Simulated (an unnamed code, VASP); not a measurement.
**Two plane-wave programs on Ni2Ir**

```
CELL_PARAMETERS angstrom
0.00000 2.52445 2.52445
2.52445 0.00000 2.52445
2.52445 2.52445 0.00000
ATOMIC_POSITIONS crystal
Ni 0.25000 0.25000 0.25000
Ni 0.75000 0.75000 0.75000
Ir 0.00000 0.00000 0.00000
```

Alike in both runs: task relaxation of cell and atoms; functional PBE; k mesh 6 × 6 × 6; occupations gaussian, width 0.1 eV; no spin polarisation.

```csv
,VASP,unnamed code
version,VASP 6.6.1,unnamed code
potentials or method,"VASP PAW PBE potentials, release 64 (Ni, Ir), cutoff 600 eV","scalar-relativistic, plane waves, PAW"
valence electrons in the cell,29,53
```

```tsv
	VASP	unnamed code	unnamed code less VASP
gap on the k mesh at the Fermi level, each at its own relaxed structure (eV)	none	none	-
relaxed volume (Å³/atom)	14.90	14.88	-0.012
relaxed cell length with the largest relative difference (Å)	3.983	3.982	-0.0010
```

A gap of «none» marks a metal or a gap that the smearing closes. VASP's potentials hold 29 valence electrons a cell and the unnamed code's 53, so a difference there can come from the potentials and not from the codes.

Spin-orbit coupling is off throughout. Noted on VASP's run: the volume moved by over 15 %.

How long it took:

|  | VASP | unnamed code |
| --- | --- | --- |
| wall time | not given | 12 s |
| run on | 1 core | 1 thread |
| processor | AMD EPYC 9R45 (Zen 5) | Arm Neoverse V2 |
| launch command | `mpirun -np 1 vasp_std > vasp.out` | `dft run input.yaml --threads 1 --pin off --max-ram 2560MiB --backend cpu --events-out ev --progress --plain --runs-dir out` |

Each time is that of a single run on a host shared with other jobs, which can slow it. The unnamed code's time covers its whole relaxation, of 9 steps. The unnamed code was a development build.
